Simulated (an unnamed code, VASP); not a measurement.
**One calculation of Ti3SiPd, two programs**

```xyz
10
Lattice="0.0000 0.0000 3.4850 4.7651 -4.8772 0.0000 4.7651 4.8772 0.0000" Properties=species:S:1:pos:R:3 pbc="T T T"
Ti    4.7651    3.2971    1.7425
Ti    4.7651   -3.2971    1.7425
Ti    3.0707    0.0000    1.7425
Ti    6.4596    0.0000    1.7425
Ti    2.3826    2.4386    0.0000
Ti    2.3826   -2.4386    0.0000
Si    1.2184    0.0000    0.0000
Si    8.3119    0.0000    0.0000
Pd    4.7651    1.3018    0.0000
Pd    4.7651   -1.3018    0.0000
```

Alike in both runs: task single point; functional PBE; k mesh 6 × 4 × 4; occupations gaussian, width 0.2 eV; no spin polarisation.

```csv
,VASP,unnamed code
version,VASP 6.6.1,unnamed code
potentials or method,"VASP PAW PBE potentials, release 64 (Ti_sv, Si, Pd)","scalar-relativistic, plane waves, PAW"
plane-wave cutoff (eV),520,420
valence electrons in the cell,100,116
```

|  | VASP | unnamed code | unnamed code less VASP |
| --- | --- | --- | --- |
| gap on the k mesh at the Fermi level (eV) | none | none | - |
| pressure (GPa) | 0.0 | 0.1 | +0.08 |
| traceless stress, the component that is largest in VASP (GPa) | -0.06 | -0.07 | -0.013 |
| rms of the force components (eV/Å) | 0.018 | 0.018 | -0.0005 |

Atom by atom the forces differ by 0.005 eV/Å (rms over components). A gap of «none» marks a metal or a gap that the smearing closes. With one functional, cell and mesh, what is left measures potentials, basis and numerics. VASP's potentials hold 100 valence electrons a cell and the unnamed code's 116, so a difference there can come from the potentials and not from the codes.

How long it took:

- unnamed code: 39 s of wall time on 1 thread of an AMD EPYC (Zen 3), started by `dft run input.yaml --threads 1 --pin off --max-ram 2560MiB --backend cpu --events-out ev --progress --plain --runs-dir out`.

Each run was timed once on a host shared with other jobs, which can slow it. A time includes anything else that the run computed. The unnamed code was a development build.
